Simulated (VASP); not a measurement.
Crystal: Zn2SiN3.

```xyz
6
Lattice="3.5980 0.0000 0.0000 -1.7990 3.1160 0.0000 0.0000 0.0000 8.2503" Properties=species:S:1:pos:R:3 pbc="T T T"
Zn    0.0000    0.0000    5.9064
Zn    0.0000    0.0000    2.3439
Si    0.0000    0.0000    4.1251
N     0.0000    2.0773    4.1251
N     1.7990    1.0387    4.1251
N     0.0000    0.0000    0.0000
```

The cell was generated, and may not be a known phase.

* Program: VASP 6.6.1
* Task: relaxation of cell and atoms
* Functional: PBE
* Potentials or basis: VASP PAW PBE potentials, release 64 (Zn, Si, N)
* Cutoff: 600 eV
* k mesh: 6 × 6 × 2
* Occupations: gaussian, width 0.1 eV
* Spin: collinear spin, ferromagnetic start
* Starting moments: [0.0, 0.0, 0.0, 1.0, 1.0, 1.0] μB

At the start: pressure 25.7 GPa; volume 15.42 Å³/atom.

Question: How do energy, volume and symmetry change on relaxing?

Answer: Over 13 steps the energy falls by 1180.7 meV/atom; space group P6/mmm (No. 191, to 0.1 Å) before and after; moment 1.46 μB per cell.

Step by step:
```csv
step,energy change (eV),largest force (eV/Å),pressure (GPa),volume (Å³)
1,0.0000,15.3660,25.69,92.50
2,-5.2079,0.7164,-10.30,126.73
3,-6.1209,1.0968,-8.47,108.88
4,-6.1413,1.1824,-8.19,108.20
5,-6.1642,1.7769,-6.49,104.87
6,-6.1741,1.5977,-6.99,105.68
7,-6.8171,1.4581,-3.38,96.49
8,-7.0307,0.5456,2.93,89.19
9,-7.0316,0.6277,2.43,89.64
10,-7.0775,0.1922,1.24,91.35
11,-7.0779,0.1176,1.32,91.21
12,-7.0835,0.0367,-0.31,92.88
13,-7.0839,0.0055,0.02,92.52
```

Final structure:
```cif
data_structure
_symmetry_space_group_name_H-M 'P 1'
_symmetry_Int_Tables_number 1
_cell_length_a 3.5307
_cell_length_b 3.5307
_cell_length_c 8.5700
_cell_angle_alpha 90.000
_cell_angle_beta 90.000
_cell_angle_gamma 120.000
_cell_volume 92.52
loop_
_atom_site_label
_atom_site_type_symbol
_atom_site_fract_x
_atom_site_fract_y
_atom_site_fract_z
_atom_site_occupancy
Zn1 Zn 0.00000 0.00000 0.78442 1
Zn2 Zn 0.00000 0.00000 0.21558 1
Si1 Si 0.00000 0.00000 0.50000 1
N1 N 0.33333 0.66667 0.50000 1
N2 N 0.66667 0.33333 0.50000 1
N3 N 0.00000 0.00000 0.00000 1
```

Caveat: the k points lie up to 0.37 Å⁻¹ apart in the final cell.

The PBE cell relaxation behind this (6 atoms in its input) took 41 min on one MPI rank of Intel Xeon 8259CL. Launch command: `mpirun -np 1 vasp_std > vasp.out`. The host was shared with other jobs.
